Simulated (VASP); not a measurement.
Wanted: the native input for a VASP 6.6.1 run.

| Property | Result |
| --- | --- |
| Task | single point |
| Functional | LDA |
| Potentials or basis | VASP PAW LDA potentials, release 64 (Be) |
| Cutoff | 600 eV |
| k mesh | 11 × 11 × 6 |
| Occupations | fermi-dirac, width 0.05 eV |
| Spin | no spin polarisation |
| Dipole correction | no |
| Further INCAR settings | ALGO = Normal; EDIFF = 1e-06; NBANDS = 9 |

The structure of Be lies in POSCAR:

```
Be
1.0
    2.2318528180      0.0000000000      0.0000000000
   -1.1159264090      1.9328412379      0.0000000000
    0.0000000000      0.0000000000      3.5003749487
Be
2
Direct
    0.3333333333      0.6666666667      0.2500000000
    0.6666666667      0.3333333333      0.7500000000
```

The input as run:

INCAR

```
SYSTEM = Be
PREC = Accurate
ENCUT = 600
EDIFF = 1E-6
ISMEAR = -1
SIGMA = 0.05
LREAL = .FALSE.
LASPH = .TRUE.
NELM = 120
ALGO = Normal
ISIF = 2
LWAVE = .FALSE.
LCHARG = .TRUE.
LELF = .TRUE.
LVHAR = .TRUE.
NBANDS = 9
GGA_COMPAT = .FALSE.
```

KPOINTS

```
regular mesh
0
G
  11 11 6
  0 0 0
```

Potentials or basis: VASP PAW LDA potentials, release 64 (Be).

The run is started by

```bash
$ cat potpaw_LDA.64/Be/POTCAR > POTCAR
$ mpirun -np 1 vasp_std > vasp.out
```

It gave:

```
Pressure               : 0.5 GPa
Band gap on the k mesh : zero (bands 2 and 3 overlap by 0.42 eV)
```

Run time: 5.7 s on 1 thread of Intel Xeon 8481C, with other jobs on the host, peak memory 0.12 GiB.
